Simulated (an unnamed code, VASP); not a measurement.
One calculation of Sb, two programs

```
Sb
1.0
     4.05877    0.00000    0.00000
    -2.02939    3.51500    0.00000
     0.00000    0.00000   27.10000
Sb
2
Direct
  0.33333 0.66667 0.25809
  0.66667 0.33333 0.31941
```

Alike in both runs: functional revPBE; dispersion D3(BJ); k mesh 12 × 12 × 1; occupations gaussian, width 0.03 eV; no spin polarisation.

The unnamed code relaxed the structure, and its values are those at the end. VASP's run is a single point on that final structure, the one shown.

|  | VASP | unnamed code |
| --- | --- | --- |
| version | VASP 6.6.1 | unnamed code |
| potentials or method | VASP PAW PBE potentials, release 64 (Sb_d_GW) | scalar-relativistic, plane waves, PAW |
| plane-wave cutoff (eV) | 400 | 420 |
| valence electrons in the cell | 30 | 30 |

|  | VASP | unnamed code | unnamed code less VASP |
| --- | --- | --- | --- |
| gap on the k mesh at the Fermi level (eV) | 1.17 | 1.17 | -0.002 |
| least direct gap on the mesh (eV) | 1.72 | 1.72 | +0.001 |

VASP's potentials were made for PBE, not for revPBE. The unnamed code's warnings: slab cell height set, structure snapped to symmetry.

Spin-orbit coupling is off throughout.

Cost of the runs:

- unnamed code: 18 s of wall time on 2 threads of an AMD EPYC 7R13 (Zen 3), started by `dft run input.yaml --threads 2 --pin off --max-ram 32768MiB --backend cpu --events-out ev --progress --plain --runs-dir out`.

Each time is that of a single run on a host shared with other jobs, which can slow it. The unnamed code's time covers its whole relaxation, of 5 steps. The unnamed code was a development build.
